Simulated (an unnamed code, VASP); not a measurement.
# One calculation of Pt, two programs

INCAR

```
PREC = Accurate
ENCUT = 520
EDIFF = 1E-6
ISMEAR = 0
SIGMA = 0.15
LREAL = False
LASPH = True
NELM = 100
ALGO = Fast
ISIF = 2
LWAVE = False
LCHARG = False
GGA = CA
NBANDS = 11
```

Contents of KPOINTS:

```
Automatic mesh
0
Gamma
  20 20 20
```

Contents of POSCAR:

```
Pt
1.0
    0.0973383644      2.0538394893      2.0538394893
    2.0538394893      0.0973383644      2.0538394893
    2.0538394893      2.0538394893      0.0973383644
Pt
1
Direct
    0.0000000000      0.0000000000      0.0000000000
```

Input for the unnamed code:

```yaml
crystal:
  lattice:
    - [0.0973383644, 2.0538394893, 2.0538394893]
    - [2.0538394893, 0.0973383644, 2.0538394893]
    - [2.0538394893, 2.0538394893, 0.0973383644]
  atoms:
    - { symbol: Pt, position: [0.0, 0.0, 0.0] }
basis:
  ecutwfc: 420
kpoints:
  mp_grid: { grid: [20, 20, 20] }
hamiltonian:
  xc: lda
  pseudopotentials: { kind: paw, paw: { folder: soft_1 } }
scf:
  occupations: { method: gaussian, width: 0.15 }
output:
  forces: true
  stress: true
  eigenvalues: true
  write_density: true
  write_potential: true
  elf: true
  volumetric_format: npy
```

Change from the starting cell: equal engineering shear yz, xz and xy +0.0500, equal normal strain along x, y and z +0.0300.

Alike in both runs: task single point; functional LDA; k mesh 20 × 20 × 20; occupations gaussian, width 0.15 eV; no spin polarisation.

|  | VASP | unnamed code |
| --- | --- | --- |
| version | VASP 6.6.1 | unnamed code |
| potentials or method | VASP PAW LDA potentials, release 64 (Pt), cutoff 520 eV | scalar-relativistic, plane waves, PAW |
| valence electrons in the cell | 10 | 18 |

```tsv
	VASP	unnamed code	unnamed code less VASP
gap on the k mesh at the Fermi level (eV)	none	none	-
pressure (GPa)	-19.2	-19.8	-0.57
traceless stress, the component that is largest in VASP (GPa)	-2.41	-2.27	+0.134
```

LDA's correlation is that of Perdew and Zunger in VASP and of Perdew and Wang (1992) in the unnamed code. A gap of «none» marks a metal or a gap that the smearing closes. VASP's potentials hold 10 valence electrons a cell and the unnamed code's 18, so a difference there can come from the potentials and not from the codes.

Spin-orbit coupling is off throughout.

How long it took:

|  | unnamed code | VASP |
| --- | --- | --- |
| wall time | 6.8 s | not given |
| run on | 1 thread | 1 core |
| processor | Intel Xeon 6975P-C (Granite Rapids) | Intel Xeon Platinum 8259CL (Skylake/Cascade Lake) |
| launch command | `dft run input.yaml --threads 1 --pin off --max-ram 2048MiB --backend cpu --events-out ev --progress --plain --runs-dir out` | `mpirun -np 1 vasp_std > vasp.out` |

Each run was timed once on a shared host, so it is rough. A run may also have computed things that aren't shown. The unnamed code was a development build.
